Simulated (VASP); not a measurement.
Runs of VASP 6.6.1 on Ir. The structure is that of space group P6_3/mmc (No. 194), or close to it. The cells are those of the table. This isn't the form of Ir at room conditions, which is fcc.

| task | cell | cutoff (eV) | gap on the mesh (eV) | pressure (GPa) |
| --- | --- | --- | --- | --- |
| single point | a = 2.714, b = 2.714, c = 4.403 Å, angles 90.0, 90.0, 120.0°, 2 atoms | 520 | none | 8.7 |
| single point | a = 2.724, b = 2.724, c = 4.417 Å, angles 90.0, 90.0, 120.0°, 2 atoms | 520 | none | (a) |
| single point | a = 2.729, b = 2.729, c = 4.424 Å, angles 90.0, 90.0, 120.0°, 2 atoms | 520 | none | (b) |
| relaxation of cell and atoms | relaxed from a = 2.751, b = 2.751, c = 4.462 Å, angles 90.0, 90.0, 120.0°, 2 atoms | 600 | none | 0.0 |
| single point | a = 2.710, b = 2.710, c = 4.396 Å, angles 90.0, 90.0, 120.0°, 2 atoms | 520 | none | 10.7 |
| relaxation of cell and atoms | relaxed to 2 GPa from a = 2.751, b = 2.751, c = 4.462 Å, angles 90.0, 90.0, 120.0°, 2 atoms | 600 | none | 2.0 |
| single point | a = 2.719, b = 2.719, c = 4.410 Å, angles 90.0, 90.0, 120.0°, 2 atoms | 520 | none | 6.6 |

Alike in all rows: level r2SCAN; potentials or basis VASP PAW PBE potentials, release 64 (Ir); no spin polarisation; k mesh 14 × 14 × 8; smearing methfessel-paxton 0.1 eV.

Question: Estimate the missing entries.

Answer: (a) 4.5; (b) 2.5.

Caveats: the PAW data sets were made with another functional, which shifts forces and pressure a little; spin-orbit coupling is left out, which moves the levels of the heavy elements; the cell stands under pressure (at least some runs); the cell is relaxed towards a set pressure, so the run minimises the enthalpy, not the energy (at least some runs).

A k mesh can miss the band edges, and the runs leave out spin-orbit coupling on Ir.

A gap of «none» marks levels without a gap at the run's occupations.

Wall-clock times with 2 atoms in the input: r2SCAN single point (5 runs), 2.6 to 3.3 min each; r2SCAN cell relaxation (2 runs), 9.9 to 10 min each. They ran on one MPI rank of AMD EPYC 7R13 (Zen 3). Launch command: `mpirun -np 1 vasp_std > vasp.out`. The times give a sense of scale, and aren't a controlled comparison. The hosts were shared, so the times are rough.
